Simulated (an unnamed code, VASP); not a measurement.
**WSe2: VASP beside the unnamed code**

Contents of INCAR:

```
SYSTEM = WSe2
PREC = Accurate
ENCUT = 520
EDIFF = 1E-7
ISMEAR = 0
SIGMA = 0.05
LREAL = .FALSE.
LASPH = .TRUE.
NELM = 100
ALGO = Normal
ISIF = 2
LWAVE = .FALSE.
LCHARG = .FALSE.
GGA = PS
IVDW = 12
NBANDS = 20
```

File KPOINTS:

```
Automatic mesh
0
G
  12 12 2
  0 0 0
```

The input POSCAR:

```
WSe2
1.0
    3.3179375931      0.0000000000      0.0000000000
   -1.6589687966      2.8734182438      0.0000000000
    0.0000000000      0.0000000000     16.6581424200
W Se
1 2
Direct
   -0.0113022017     -0.0113022017      0.0000000000
    0.3333333333      0.6666666667      0.0997865200
    0.3333333333      0.6666666667      0.9002134800
```

Input for the unnamed code:

```yaml
crystal:
  lattice:
    - [3.3179375931, 0.0, 0.0]
    - [-1.6589687966, 2.8734182438, 0.0]
    - [0.0, 0.0, 16.65814242]
  atoms:
    - { symbol: W, position: [-0.0113022017, -0.0113022017, 0.0] }
    - { symbol: Se, position: [0.3333333333, 0.6666666667, 0.09978652] }
    - { symbol: Se, position: [0.3333333333, 0.6666666667, 0.90021348] }
basis:
  ecutwfc: 420
kpoints:
  mp_grid: { grid: [12, 12, 2] }
hamiltonian:
  xc: pbesol
  dispersion: d3bj
scf:
  occupations: { method: gaussian, width: 0.05 }
output:
  forces: true
  stress: true
  eigenvalues: true
```

Change from the starting cell: all W atoms moved +0.037 Å, as atom 1 towards its neighbour atom 1 (W) at 3.318 Å.

Alike in both runs: task single point; functional PBEsol; dispersion D3(BJ); k mesh 12 × 12 × 2; occupations gaussian, width 0.05 eV; no spin polarisation.

|  | VASP | unnamed code |
| --- | --- | --- |
| version | VASP 6.6.1 | unnamed code |
| potentials or method | VASP PAW PBE potentials, release 64 (W_sv, Se) | scalar-relativistic, plane waves, PAW |
| plane-wave cutoff (eV) | 520 | 420 |
| valence electrons in the cell | 26 | 46 |

```tsv
	VASP	unnamed code	unnamed code less VASP
gap on the k mesh at the Fermi level (eV)	1.51	1.52	+0.003
least direct gap on the mesh (eV)	1.51	1.52	+0.003
rms of the force components (eV/Å)	0.286	0.291	+0.0052
```

VASP's potentials were made for PBE, not for PBEsol. Atom by atom the forces differ by 0.027 eV/Å (rms over components). VASP's potentials hold 26 valence electrons a cell and the unnamed code's 46, so a difference there can come from the potentials and not from the codes.

Neither program's run includes spin-orbit coupling.

How long it took:

|  | VASP | unnamed code |
| --- | --- | --- |
| wall time | not given | 45 s |
| run on | 1 core | 1 thread |
| processor | AMD EPYC 7R43 (Zen 3) | Arm Neoverse V1 |
| launch command | `mpirun -np 1 vasp_std > vasp.out` | `dft run input.yaml --threads 1 --pin off --max-ram 2560MiB --backend cpu --events-out ev --progress --plain --runs-dir out` |

Each run was timed once on a host shared with other jobs, which can slow it. A time includes anything else that the run computed. The unnamed code was a development build. These times show the scale of the cost.
